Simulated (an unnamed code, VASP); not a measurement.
# One calculation of Mo, two programs

File INCAR:

```
ALGO = Fast ; EDIFF = 1E-6
ENCUT = 520 ; GGA = PS
ISIF = 2 ; ISMEAR = 0
LASPH = True ; LCHARG = False
LREAL = False ; LWAVE = False
NBANDS = 13 ; NELM = 60
PREC = Accurate ; SIGMA = 0.15
```

File KPOINTS:

```
k-points
0
Gamma
  26 26 26
```

POSCAR

```
Mo
1.0
   -1.6428860985      1.6428860985      1.6428860985
    1.6428860985     -1.6428860985      1.6428860985
    1.6428860985      1.6428860985     -1.6428860985
Mo
1
Direct
    0.0000000000      0.0000000000      0.0000000000
```

Input for the unnamed code:

```yaml
crystal:
  lattice:
    - [-1.6428860985, 1.6428860985, 1.6428860985]
    - [1.6428860985, -1.6428860985, 1.6428860985]
    - [1.6428860985, 1.6428860985, -1.6428860985]
  atoms:
    - { symbol: Mo, position: [0.0, 0.0, 0.0] }
basis:
  ecutwfc: 420
kpoints:
  mp_grid: { grid: [26, 26, 26] }
hamiltonian:
  xc: pbesol
scf:
  occupations: { method: gaussian, width: 0.15 }
output:
  forces: true
  stress: true
  eigenvalues: true
```

Change from the starting cell: strain +0.050 along x and y, +0.050 along z, atoms carried along.

Alike in both runs: task single point; functional PBEsol; k mesh 26 × 26 × 26; occupations gaussian, width 0.15 eV; no spin polarisation.

```csv
,VASP,unnamed code
version,VASP 6.6.1,unnamed code
potentials or method,"VASP PAW PBE potentials, release 64 (Mo_sv)","scalar-relativistic, plane waves, PAW"
plane-wave cutoff (eV),520,420
valence electrons in the cell,14,14
```

```csv
,VASP,unnamed code,unnamed code less VASP
gap on the k mesh at the Fermi level (eV),none,none,-
pressure (GPa),-29.6,-30.0,-0.35
```

VASP's potentials were made for PBE, not for PBEsol. A gap of «none» marks a metal or a gap that the smearing closes. Both programs put the cell under strong tension, so it lies far from rest at this level. With one functional, cell and mesh, what is left measures potentials, basis and numerics.

Cost of the runs:

- unnamed code: 2.8 s of wall time on 2 threads of an Arm Neoverse V1, started by `dft run input.yaml --threads 2 --pin off --max-ram 5120MiB --backend cpu --events-out ev --progress --plain --runs-dir out`.

Each run was timed once on a host shared with other jobs, which can slow it. A run may also have computed things that aren't shown. The unnamed code was a development build.
